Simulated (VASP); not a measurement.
# SiGe (R-3m) in VASP: a series of runs

The runs below take SiGe through single point, with LDA, PBE.

Everything below comes from runs of VASP 6.6.1. Logs are shortened: lines on timing, memory, paths and dates and some standing lists are left out, and cuts for length are marked.

### Step 1. The cell of the first run

It takes space group R-3m (No. 166, trigonal). The conventional cell has a = 3.925 Å, b = 3.925 Å, c = 19.232 Å, α = 90.00°, β = 90.00°, γ = 120.00°. Within 3.2 Å of Si (site symmetry 3m) lie 3 Si at 2.39 Å and 1 Ge at 2.40 Å. Within 3.2 Å of Ge (site symmetry 3m) lie 1 Si at 2.40 Å and 3 Ge at 2.42 Å.

### Step 2. Single point, LDA

File INCAR:

```
PREC     = Accurate       # precision mode
ENCUT    = 500            # plane-wave cutoff, eV
EDIFF    = 1E-6           # SCF threshold, eV
ISMEAR   = 0              # smearing method
SIGMA    = 0.01           # smearing width, eV
LREAL    = F              # projectors in reciprocal space
LASPH    = T              # aspherical terms in the spheres
NELM     = 120            # most SCF steps
ALGO     = Normal         # electronic algorithm
ISIF     = 2              # what is computed and relaxed
LWAVE    = F              # write WAVECAR
LCHARG   = T              # write CHGCAR
LELF     = T              # ELF
LVHAR    = T            
NBANDS   = 26             # bands
GGA_COMPAT= F
```

File KPOINTS:

```
Automatic mesh
0
Gamma
  4 4 4
```

File POSCAR:

```
SiGe
1.0
    1.9627184946      1.1331760512      6.4105976058
   -1.9627184946      1.1331760512      6.4105976058
    0.0000000000     -2.2663521024      6.4105976058
Si Ge
2 2
Direct
    0.1861189418      0.1861189418      0.1861189418
    0.8138810582      0.8138810582      0.8138810582
    0.6889769731      0.6889769731      0.6889769731
    0.3110230269      0.3110230269      0.3110230269
```

Potentials or basis: VASP PAW LDA potentials, release 64 (Si, Ge_d).

Command:

```sh
cat potpaw_LDA.64/Si/POTCAR potpaw_LDA.64/Ge_d/POTCAR > POTCAR
mpirun -np 1 vasp_std > vasp.out
```

OUTCAR:

```text
PREC = Accurate
   ENCUT = 500
   EDIFF = 1E-6
   ISMEAR = 0
   LREAL = F
   LASPH = T
   NELM = 120
   ISIF = 2

 ion  position               nearest neighbor table
   1  0.186  0.186  0.186-   2 2.39   2 2.39   2 2.39   4 2.40
   2  0.814  0.814  0.814-   1 2.39   1 2.39   1 2.39   3 2.40
   3  0.689  0.689  0.689-   2 2.40   4 2.42   4 2.42   4 2.42
   4  0.311  0.311  0.311-   1 2.40   3 2.42   3 2.42   3 2.42

  LATTYP: Found a trigonal (rhomboedric) cell.
 ALAT       =     6.7994200867
 COS(alpha) =     0.8333511667

  Lattice vectors:

 A1 = (   1.9627184946,   1.1331760512,   6.4105976058)
 A2 = (  -1.9627184946,   1.1331760512,   6.4105976058)
 A3 = (   0.0000000000,  -2.2663521024,   6.4105976058)

Analysis of symmetry for initial positions (statically):
=====================================================================
 Subroutine PRICEL returns:
 Original cell was already a primitive cell.

 Routine SETGRP: Setting up the symmetry group for a
 trigonal (rhombohedral) supercell.

 Subroutine GETGRP returns: Found 12 space group operations
 (whereof 12 operations were pure point group operations)
 out of a pool of 12 trial point group operations.

The static configuration has the point symmetry D_3d.

Analysis of symmetry for dynamics (positions and initial velocities):
=====================================================================
 Subroutine PRICEL returns:
 Original cell was already a primitive cell.

 Routine SETGRP: Setting up the symmetry group for a
 trigonal (rhombohedral) supercell.

 Subroutine GETGRP returns: Found 12 space group operations
 (whereof 12 operations were pure point group operations)
 out of a pool of 12 trial point group operations.

The dynamic configuration has the point symmetry D_3d.

 Subroutine INISYM returns: Found 12 space group operations
 (whereof 12 operations are pure point group operations),
 and found     1 'primitive' translations

----------------------------------------------------------------------------------------

                                     Primitive cell

  volume of cell :      85.5471

  direct lattice vectors                    reciprocal lattice vectors
     1.962718495  1.133176051  6.410597606     0.254748708  0.147079235  0.051997232
    -1.962718495  1.133176051  6.410597606    -0.254748708  0.147079235  0.051997232
     0.000000000 -2.266352102  6.410597606     0.000000000 -0.294158470  0.051997232

  length of vectors
     6.799420087  6.799420087  6.799420087     0.298718793  0.298718793  0.298718793

  position of ions in fractional coordinates (direct lattice)
     0.186118942  0.186118942  0.186118942
     0.813881058  0.813881058  0.813881058
     0.688976973  0.688976973  0.688976973
     0.311023027  0.311023027  0.311023027

  ion indices of the primitive-cell ions
   primitive index   ion index
                 1           1
                 2           2
                 3           3
                 4           4

----------------------------------------------------------------------------------------

 KPOINTS: Automatic mesh

Automatic generation of k-mesh.
 Grid dimensions read from file:
 generate k-points for:    4    4    4

 Generating k-lattice:

  Cartesian coordinates                     Fractional coordinates (reciprocal lattice)
     0.063687177  0.036769809  0.012999308     0.250000000 -0.000000000  0.000000000
    -0.063687177  0.036769809  0.012999308    -0.000000000  0.250000000  0.000000000
     0.000000000 -0.073539617  0.012999308     0.000000000  0.000000000  0.250000000

  Length of vectors
     0.074679698  0.074679698  0.074679698

  Shift w.r.t. Gamma in fractional coordinates (k-lattice)
     0.000000000  0.000000000  0.000000000

 Subroutine IBZKPT returns following result:
 ===========================================

 Found     13 irreducible k-points:

 Following reciprocal coordinates:
            Coordinates               Weight
  0.000000  0.000000  0.000000      1.000000
  0.250000  0.000000 -0.000000      6.000000
  0.500000  0.000000 -0.000000      3.000000
  0.250000  0.250000 -0.000000      6.000000
  0.500000  0.250000 -0.000000     12.000000
 -0.250000  0.250000  0.000000      6.000000
  0.500000  0.500000 -0.000000      3.000000
  0.250000  0.250000  0.250000      2.000000
  0.500000  0.250000  0.250000      6.000000
 -0.250000  0.250000  0.250000      6.000000
  0.500000  0.500000  0.250000      6.000000
 -0.250000  0.500000  0.250000      6.000000
  0.500000  0.500000  0.500000      1.000000
   k-points           NKPTS =     13   k-points in BZ     NKDIM =     13   number of bands    NBANDS=     26
   number of dos      NEDOS =    301   number of ions     NIONS =      4
   total plane-waves  NPLWV = 125000
   dimension x,y,z NGX =    50 NGY =   50 NGZ =   50
   dimension x,y,z NGXF=   100 NGYF=  100 NGZF=  100
   ions per type =               2   2
   NGX,Y,Z   is equivalent  to a cutoff of  12.23, 12.23, 12.23 a.u.
   NGXF,Y,Z  is equivalent  to a cutoff of  24.45, 24.45, 24.45 a.u.
 SYSTEM =  unknown system
   PREC   = accura    normal or accurate (medium, high low for compatibility)
   ISTART =      0    job   : 0-new  1-cont  2-samecut
   ICHARG =      2    charge: 1-file 2-atom 10-const
   ISPIN  =      1    spin polarized calculation?
   LNONCOLLINEAR =      F non collinear calculations
   LSORBIT =      F    spin-orbit coupling
   LASPH  =      T    aspherical Exc in radial PAW
   ENCUT  =  500.0 eV  36.75 Ry    6.06 a.u.  12.40 12.40 12.40*2*pi/ulx,y,z
   NELM   =    120;   NELMIN=  2; NELMDL= -5     # of ELM steps
   EDIFF  = 0.1E-05   stopping-criterion for ELM
   LREAL  =      F    real-space projection
   EDIFFG = 0.1E-04   stopping-criterion for IOM
   NSW    =      0    number of steps for IOM
   IBRION =     -1    ionic relax: 0-MD 1-quasi-New 2-CG
   NFREE  =      0    steps in history (QN), initial steepest desc. (CG)
   ISIF   =      2    stress and relaxation
   ISYM   =      2    0-nonsym 1-usesym 2-fastsym
   POTIM  = 0.5000    time-step for ionic-motion
   TEBEG  =    0.0;   TEEND  =   0.0 temperature during run
   PSTRESS=    0.0 pullay stress
   NELECT =      36.0000    total number of electrons
   NUPDOWN=      -1.0000    fix difference up-down
   EMIN   =  10.00;   EMAX   =-10.00  energy-range for DOS
   EFERMI =   0.00;   METHOD = LEGACY
   ISMEAR =     0;   SIGMA  =   0.01  broadening in eV -4-tet -1-fermi 0-gaus
   EFERMI_NEDOS =   21; number of points for ismear=-14 and -15
   IALGO  =     38    algorithm
   IMIX   =      4    mixing-type and parameters
     AMIX     =   0.40;   BMIX     =  1.00
     AMIX_MAG =   1.60;   BMIX_MAG =  1.00
  volume/ion in A,a.u.               =      21.39       144.33
  Fermi-wavevector in a.u.,A,eV,Ry     =   1.226800  2.318317 20.477305  1.505039
  Thomas-Fermi vector in A             =   2.361788
   LORBIT       =      0    0 simple, 1 ext, 2 COOP (PROOUT), +10 PAW based schemes
   GGA     = CA    functional components
   LHFCALC =     F    Hartree Fock is set to
   AEXX    =    0.0000 exact exchange contribution
   IVDW    =     0    specifies the selected vdW correction
   LEPSILON=     F    determine dielectric tensor
   LRPA    =     F    only Hartree local field effects (RPA)
 non-spin polarized calculation
 Gauss-broadening in eV      SIGMA  =   0.01
  energy-cutoff  :      500.00
  volume of cell :       85.55
 maximum number of plane-waves:      2184
 NGX is ok and might be reduce to    50
   NGX = 25   NGY = 25   NGZ = 25

 number of electron      35.9999999 magnetization

 Free energy of the ion-electron system (eV)
  ---------------------------------------------------
  ext. energy  EPLUGINS =         0.00000000
  ---------------------------------------------------
  free energy    TOTEN  =       -22.01543937 eV

  energy without entropy =      -22.01543937  energy(sigma->0) =      -22.01543937

 E-fermi :   5.3752     XC(G=0):  -9.9522

 val. band max:        5.3098064515   @ k =   0.0000   0.0000   0.0000
 cond. band min:       5.6845061293   @ k =   0.0000   0.0000   0.0000
 fundamental gap:      0.3746996778
 Fermi energy:         5.3752304794

 k-point     1 :       0.0000    0.0000    0.0000
  band No.  band energies     occupation
      1     -19.4378      2.00000
      2     -19.4378      2.00000
      3     -19.3567      2.00000
      4     -19.3567      2.00000
      5     -19.2894      2.00000
      6     -19.2890      2.00000
[... 18 lines left out ...]
     25       8.7821      0.00000
     26      12.0452      0.00000

 k-point     2 :       0.2500    0.0000   -0.0000
  band No.  band energies     occupation
      1     -19.4471      2.00000
      2     -19.4342      2.00000
      3     -19.3506      2.00000
      4     -19.3235      2.00000
      5     -19.3083      2.00000
      6     -19.2595      2.00000
[... 18 lines left out ...]
     25      10.7389      0.00000
     26      11.7447      0.00000

 k-point     3 :       0.5000    0.0000   -0.0000
  band No.  band energies     occupation
      1     -19.4508      2.00000
      2     -19.4070      2.00000
      3     -19.3695      2.00000
      4     -19.3395      2.00000
      5     -19.2890      2.00000
      6     -19.2286      2.00000
[... 18 lines left out ...]
     25      10.9985      0.00000
     26      11.4568      0.00000

 k-point     4 :       0.2500    0.2500   -0.0000
  band No.  band energies     occupation
      1     -19.4471      2.00000
      2     -19.4342      2.00000
      3     -19.3505      2.00000
      4     -19.3236      2.00000
      5     -19.3083      2.00000
      6     -19.2595      2.00000
[... 18 lines left out ...]
     25      10.9770      0.00000
     26      11.3381      0.00000

 k-point     5 :       0.5000    0.2500   -0.0000
  band No.  band energies     occupation
      1     -19.4647      2.00000
      2     -19.4034      2.00000
      3     -19.3648      2.00000
      4     -19.3062      2.00000
      5     -19.2831      2.00000
      6     -19.2537      2.00000
[... 18 lines left out ...]
     25      11.3931      0.00000
     26      12.4105      0.00000

 k-point     6 :      -0.2500    0.2500    0.0000
  band No.  band energies     occupation
      1     -19.4647      2.00000
      2     -19.4034      2.00000
      3     -19.3648      2.00000
      4     -19.3062      2.00000
      5     -19.2831      2.00000
      6     -19.2537      2.00000
[... 18 lines left out ...]
     25      10.4487      0.00000
     26      10.7725      0.00000

 k-point     7 :       0.5000    0.5000   -0.0000
  band No.  band energies     occupation
      1     -19.4508      2.00000
      2     -19.4069      2.00000
      3     -19.3694      2.00000
      4     -19.3395      2.00000
      5     -19.2889      2.00000
      6     -19.2286      2.00000
[... 18 lines left out ...]
     25      14.7727      0.00000
     26      14.7736      0.00000

 k-point     8 :       0.2500    0.2500    0.2500
  band No.  band energies     occupation
      1     -19.4378      2.00000
      2     -19.4378      2.00000
      3     -19.3568      2.00000
      4     -19.3568      2.00000
      5     -19.2895      2.00000
      6     -19.2889      2.00000
[... 18 lines left out ...]
     25       9.0477      0.00000
     26      12.5147      0.00000

 k-point     9 :       0.5000    0.2500    0.2500
  band No.  band energies     occupation
      1     -19.4472      2.00000
      2     -19.4342      2.00000
      3     -19.3506      2.00000
      4     -19.3236      2.00000
      5     -19.3082      2.00000
      6     -19.2596      2.00000
[... 18 lines left out ...]
     25      10.9267      0.00000
     26      11.2460      0.00000

 k-point    10 :      -0.2500    0.2500    0.2500
  band No.  band energies     occupation
      1     -19.4508      2.00000
      2     -19.4070      2.00000
      3     -19.3694      2.00000
      4     -19.3395      2.00000
      5     -19.2890      2.00000
      6     -19.2286      2.00000
[... 18 lines left out ...]
     25      13.0771      0.00000
     26      13.4421      0.00000

 k-point    11 :       0.5000    0.5000    0.2500
  band No.  band energies     occupation
      1     -19.4471      2.00000
      2     -19.4342      2.00000
      3     -19.3505      2.00000
      4     -19.3235      2.00000
      5     -19.3082      2.00000
      6     -19.2596      2.00000
[... 18 lines left out ...]
     25      11.0725      0.00000
     26      11.5065      0.00000

 k-point    12 :      -0.2500    0.5000    0.2500
  band No.  band energies     occupation
      1     -19.4647      2.00000
      2     -19.4034      2.00000
      3     -19.3648      2.00000
      4     -19.3062      2.00000
      5     -19.2831      2.00000
      6     -19.2537      2.00000
[... 18 lines left out ...]
     25      11.3617      0.00000
     26      11.5956      0.00000

 k-point    13 :       0.5000    0.5000    0.5000
  band No.  band energies     occupation
      1     -19.4378      2.00000
      2     -19.4378      2.00000
      3     -19.3567      2.00000
      4     -19.3567      2.00000
      5     -19.2896      2.00000
      6     -19.2889      2.00000
[... 18 lines left out ...]
     25      11.0576      0.00000
     26      11.4897      0.00000

------------------------ aborting loop because EDIFF is reached ----------------------------------------

  FORCE on cell =-STRESS in cart. coord.  units (eV):
  Direction    XX          YY          ZZ          XY          YZ          ZX
  --------------------------------------------------------------------------------------
  -------------------------------------------------------------------------------------
  Total       -0.7079919     -0.7079919     -1.5492135     -0.0000000     -0.0000000      0.0000000
  in kB      -13.2597007    -13.2597007    -29.0146059     -0.0000000     -0.0000000      0.0000000
  external PRESSURE =     -18.5113358 kB  Pullay stress =       0.0000000 kB

 VOLUME and BASIS-vectors are now :
 -----------------------------------------------------------------------------
  energy-cutoff  :      500.00
  volume of cell :       85.55
      direct lattice vectors                 reciprocal lattice vectors
     1.962718495  1.133176051  6.410597606     0.254748708  0.147079235  0.051997232
    -1.962718495  1.133176051  6.410597606    -0.254748708  0.147079235  0.051997232
     0.000000000 -2.266352102  6.410597606     0.000000000 -0.294158470  0.051997232

 POSITION                                       TOTAL-FORCE (eV/Angst)
 -----------------------------------------------------------------------------------
      0.00000      0.00000      3.57940         0.000000     -0.000000     -0.010518
      0.00000      0.00000     15.65239         0.000000      0.000000      0.010518
      0.00000      0.00000     13.25026         0.000000     -0.000000     -0.003695
      0.00000      0.00000      5.98153         0.000000     -0.000000      0.003695
 -----------------------------------------------------------------------------------
    total drift:                               -0.000000      0.000000     -0.000000

  FREE ENERGIE OF THE ION-ELECTRON SYSTEM (eV)
  ---------------------------------------------------
  free  energy   TOTEN  =       -22.0154393742 eV

  energy  without entropy=      -22.0154393742  energy(sigma->0) =      -22.01543937
```

It took 70 s on 1 thread of Intel Xeon (Emerald Rapids), shared host; peak memory 0.26 GiB.

What came out:

* Free energy: -22.0154 eV
* Pressure: -1.9 GPa
* Largest force: 0.011 eV/Å
* Band gap on the k mesh: 0.37 eV

Forces on the atoms (eV/Å):
```
Si   0.000  0.000 -0.011
Si   0.000  0.000  0.011
Ge   0.000  0.000 -0.004
Ge   0.000  0.000  0.004
```

Caveat: the k points lie up to 0.47 Å⁻¹ apart; semilocal functionals underestimate gaps, and a narrow one can read as zero. A k mesh can miss the band edges.

### Step 3. Single point, PBE

File INCAR:

```
PREC = Accurate
ENCUT = 500
EDIFF = 1E-6
ISMEAR = 0
SIGMA = 0.01
LREAL = False
LASPH = True
NELM = 120
ALGO = Normal
ISIF = 2
LWAVE = False
LCHARG = False
GGA = PE
NBANDS = 26
GGA_COMPAT = False
```

File KPOINTS:

```
regular mesh
0
Gamma
  6 6 6
```

POSCAR is that of step 2.

Potentials or basis: VASP PAW PBE potentials, release 64 (Si, Ge_d).

Command:

```sh
cat potpaw_PBE.64/Si/POTCAR potpaw_PBE.64/Ge_d/POTCAR > POTCAR
mpirun -np 1 vasp_std > vasp.out
```

It took 2.6 min on 1 thread of Intel Xeon 8481C, shared host; peak memory 0.37 GiB.

It converged, with:

| Quantity | Value |
| --- | --- |
| Free energy | -19.7505 eV |
| Pressure | 2.1 GPa |
| Largest force | 0.074 eV/Å |
| Band gap on the k mesh | 0.51 eV |

Forces on the atoms (eV/Å):
```
Si   0.000  0.000 -0.074
Si   0.000  0.000  0.074
Ge   0.000  0.000  0.069
Ge   0.000  0.000 -0.069
```

Stress tensor (GPa, compression positive):
```
2.20 0.00 0.00
0.00 2.20 0.00
0.00 0.00 2.03
```

Levels at points of the mesh, in eV from the valence-band top:
| k point | band 14 | band 15 | band 16 | band 17 | band 18 | band 19 | band 20 | band 21 | band 22 | band 23 |
| --- | --- | --- | --- | --- | --- | --- | --- | --- | --- | --- |
| (0.00, 0.00, 0.00) | -1.51 | -1.51 | -0.12 | 0.00 | 0.00 | 0.51 | 1.66 | 2.31 | 2.31 | 2.58 |
| (0.50, 0.00, 0.00) | -6.83 | -3.81 | -3.68 | -2.62 | -2.20 | 1.01 | 1.78 | 4.10 | 4.54 | 5.30 |
| (0.50, 0.50, 0.00) | -7.31 | -3.10 | -3.07 | -1.42 | -1.37 | 0.56 | 0.62 | 0.74 | 3.40 | 3.56 |
| (0.50, 0.50, 0.50) | -4.17 | -1.27 | -1.27 | -0.60 | -0.60 | 1.21 | 1.33 | 3.01 | 3.01 | 3.90 |

Caveat: semilocal functionals underestimate gaps, and a narrow one can read as zero. A k mesh can miss the band edges.
